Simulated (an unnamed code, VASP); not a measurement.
**CsNa4Mg3 in VASP and in the unnamed code**

```
Cs Na Mg
1.0
     3.88530    0.00000    0.00000
     0.00000    3.91448    0.00000
     0.00000    0.00000   10.58728
Cs Na Mg
1 4 3
Direct
  0.50000 0.50000 0.50000
  0.00000 0.50000 0.10770
  0.00000 0.50000 0.89230
  0.50000 0.50000 0.22140
  0.50000 0.50000 0.77860
  0.50000 0.00000 0.00000
  0.00000 0.00000 0.29923
  0.00000 0.00000 0.70077
```

Change from the starting cell: species swapped into the AlCr3B4 type (Pmmm, No. 47).

Alike in both runs: task relaxation of cell and atoms; functional PBE; k mesh 4 × 4 × 2; occupations gaussian, width 0.2 eV; no spin polarisation.

```csv
,VASP,unnamed code
version,VASP 6.6.1,unnamed code
potentials or method,"VASP PAW PBE potentials, release 64 (Cs_sv, Na_pv, Mg)","scalar-relativistic, plane waves, PAW"
plane-wave cutoff (eV),600,420
valence electrons in the cell,43,75
```

|  | VASP | unnamed code | unnamed code less VASP |
| --- | --- | --- | --- |
| gap on the k mesh at the Fermi level, each at its own relaxed structure (eV) | none | none | - |
| relaxed volume (Å³/atom) | 37.08 | 36.19 | -0.898 |
| relaxed length of the cell vector where the two differ most in proportion (Å) | 15.045 | 14.603 | -0.4414 |

A gap of «none» marks a metal or a gap that the smearing closes. VASP's potentials hold 43 valence electrons a cell and the unnamed code's 75, so a difference there can come from the potentials and not from the codes.

The k mesh is coarse, so the values compare programs but aren't converged. Neither program's run includes spin-orbit coupling. Noted on VASP's run: the volume moved by over 15 %.

Cost of the runs:

|  | VASP | unnamed code |
| --- | --- | --- |
| wall time | not given | 101 s |
| run on | 1 core | 1 thread |
| processor | Intel Xeon Platinum 8488C (Sapphire Rapids) | Intel Xeon 6975P-C (Granite Rapids) |
| launch command | `mpirun -np 1 vasp_std > vasp.out` | `dft run input.yaml --threads 1 --pin off --max-ram 2560MiB --backend cpu --events-out ev --progress --plain --runs-dir out` |

Each run was timed once on a host shared with other jobs, which can slow it. The unnamed code's time covers its whole relaxation, of 14 steps. The unnamed code was a development build.
